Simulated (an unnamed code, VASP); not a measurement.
## La2MoF: VASP beside the unnamed code

```
CELL_PARAMETERS angstrom
3.67177 0.00000 0.00000
-1.83589 3.17985 0.00000
0.00000 0.00000 6.71054
ATOMIC_POSITIONS crystal
La 0.33333 0.66667 0.23327
La 0.66667 0.33333 0.76673
Mo 0.00000 0.00000 0.00000
F 0.00000 0.00000 0.50000
```

Change from the starting cell: species swapped into the LiVSe2 type (P-3m1, No. 164).

Alike in both runs: task single point; functional PBE; k mesh 6 × 6 × 4; occupations gaussian, width 0.1 eV; collinear spin.

|  | VASP | unnamed code |
| --- | --- | --- |
| version | VASP 6.6.1 | unnamed code |
| potentials or method | VASP PAW PBE potentials, release 64 (La, Mo_sv, F) | scalar-relativistic, plane waves, PAW |
| plane-wave cutoff (eV) | 520 | 420 |
| valence electrons in the cell | 43 | 43 |

VASP gave:

```
gap on the k mesh at the Fermi level (eV)                     : none
pressure (GPa)                                                : 21.4
traceless stress, the component that is largest in VASP (GPa) : 6.20
rms of the force components (eV/Å)                            : 1.413
net moment per atom (μB)                                      : 0.00
```

Task: Estimate the unnamed code's values.

Result: gap on the k mesh at the Fermi level (eV): none; pressure (GPa): 21.2; traceless stress, the component that is largest in VASP (GPa): 6.12; rms of the force components (eV/Å): 1.387; net moment per atom (μB): 0.00.

Atom by atom the forces differ by 0.026 eV/Å (rms over components). A gap of «none» marks a metal or a gap that the smearing closes. The unnamed code's warnings: seeded moment not kept.

Neither program's run includes spin-orbit coupling.

Cost of the runs:

- unnamed code: 19 s of wall time on 1 thread of an Arm Neoverse V1, started by `dft run input.yaml --threads 1 --pin off --max-ram 2560MiB --backend cpu --events-out ev --progress --plain --runs-dir out`.

Each run was timed once on a shared host, so it is rough. A run may also have computed things that aren't shown. The unnamed code was a development build.
